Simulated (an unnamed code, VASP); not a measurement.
Two plane-wave programs on NaYC3N3

```xyz
16
Lattice="0.0000 5.4860 5.4860 5.4860 0.0000 5.4860 5.4860 5.4860 0.0000" Properties=species:S:1:pos:R:3 pbc="T T T"
Na    2.7430    2.7430    2.7430
Na    8.2290    8.2290    8.2290
Y     0.0000    0.0000    0.0000
Y     5.4860    5.4860    5.4860
C     2.1060    5.4860    5.4860
C     5.4860    2.1060    5.4860
C     5.4860    5.4860    2.1060
C     8.8660    5.4860    5.4860
C     5.4860    8.8660    5.4860
C     5.4860    5.4860    8.8660
N     3.2760    5.4860    5.4860
N     5.4860    3.2760    5.4860
N     5.4860    5.4860    3.2760
N     7.6960    5.4860    5.4860
N     5.4860    7.6960    5.4860
N     5.4860    5.4860    7.6960
```

Alike in both runs: task single point; functional PBE; k mesh 4 × 4 × 4; occupations gaussian, width 0.1 eV; no spin polarisation.

```csv
,VASP,unnamed code
version,VASP 6.6.1,unnamed code
potentials or method,"VASP PAW PBE potentials, release 64 (Na_pv, Y_sv, C, N)","scalar-relativistic, plane waves, PAW"
plane-wave cutoff (eV),520,420
valence electrons in the cell,90,94
```

|  | VASP | unnamed code | unnamed code less VASP |
| --- | --- | --- | --- |
| gap on the k mesh at the Fermi level (eV) | none | none | - |
| pressure (GPa) | 16.9 | 16.7 | -0.16 |
| rms of the force components (eV/Å) | 1.032 | 1.142 | +0.1099 |

Atom by atom the forces differ by 0.208 eV/Å (rms over components). A gap of «none» marks a metal or a gap that the smearing closes. VASP's potentials hold 90 valence electrons a cell and the unnamed code's 94, so a difference there can come from the potentials and not from the codes.

Noted on VASP's run: the standard files for N, O and F lose accuracy on very short bonds.

Cost of the runs:

- unnamed code: 7 s of wall time on 1 thread of an Intel Xeon 6975P-C (Granite Rapids), started by `dft run input.yaml --threads 1 --pin off --max-ram 2560MiB --backend cpu --events-out ev --progress --plain --runs-dir out`.

Each run was timed once on a shared host, so it is rough. A run may also have computed things that aren't shown. The unnamed code was a development build. These times show the scale of the cost.
